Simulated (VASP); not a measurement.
Here is a VASP 6.6.1 calculation.

Contents of POSCAR:

```
CuI
1.0
    3.7822938498     -3.7599220542      0.0000000000
    3.7822938498      3.7599220542      0.0000000000
    0.0000000000      0.0000000000      4.3636751916
Cu I
2 2
Direct
    0.4204388300      0.5795611700      0.7500000000
    0.5795611700      0.4204388300      0.2500000000
    0.7700426800      0.2299573200      0.7500000000
    0.2299573200      0.7700426800      0.2500000000
```

INCAR.step1

```
SYSTEM = CuI
PREC     = Accurate       ! precision mode
ENCUT    = 520            ! plane-wave cutoff, eV
ISMEAR   = 0              ! smearing method
SIGMA    = 0.01           ! smearing width, eV
LREAL    = .False.        ! projectors in reciprocal space
LASPH    = .True.         ! aspherical terms in the spheres
NELM     = 60             ! most SCF steps
NBANDS   = 26             ! bands
GGA      = PE             ! functional
ALGO     = Normal         ! electronic algorithm
EDIFF    = 1E-4           ! SCF threshold, eV
LWAVE    = .True.         ! write WAVECAR
LCHARG   = .False.        ! write CHGCAR
```

File INCAR.step2:

```
SYSTEM = CuI
PREC     = Accurate       ! precision mode
ENCUT    = 520            ! plane-wave cutoff, eV
EDIFF    = 1E-6           ! SCF threshold, eV
ISMEAR   = 0              ! smearing method
SIGMA    = 0.01           ! smearing width, eV
LREAL    = .False.        ! projectors in reciprocal space
LASPH    = .True.         ! aspherical terms in the spheres
NELM     = 60             ! most SCF steps
ALGO     = Normal         ! electronic algorithm
ISIF     = 2              ! what is computed and relaxed
LWAVE    = .False.        ! write WAVECAR
LCHARG   = .False.        ! write CHGCAR
METAGGA  = R2SCAN         ! meta-GGA
LMIXTAU  = .True.       
NBANDS   = 26             ! bands
ISTART   = 1
```

KPOINTS

```
regular mesh
0
Gamma
  4 4 6
  0 0 0
```

Potentials or basis: VASP PAW PBE potentials, release 64 (Cu, I).

The run is started by

```console
$ cat potpaw_PBE.64/Cu/POTCAR potpaw_PBE.64/I/POTCAR > POTCAR
$ cp INCAR.step1 INCAR
$ mpirun -np 1 vasp_std > vasp.out
$ cp INCAR.step2 INCAR
$ mpirun -np 1 vasp_std > vasp.out
```

(1) What does it give for the largest force?

(2) What does it give for the band gap on the k mesh?

(3) Estimate the pressure.

Answers

(1) 0.305 eV/Å.

(2) 1.36 eV.

(3) -1.3 GPa.

Caveat: the PAW data sets were made with another functional, which shifts forces and pressure a little; spin-orbit coupling is left out, which moves the levels of the heavy elements.

The r2SCAN single point behind this (4 atoms in its input) took 2 min (wall time) on one MPI rank of Intel Xeon 6975P-C (Granite Rapids). The host was shared with other jobs, which can slow a run.
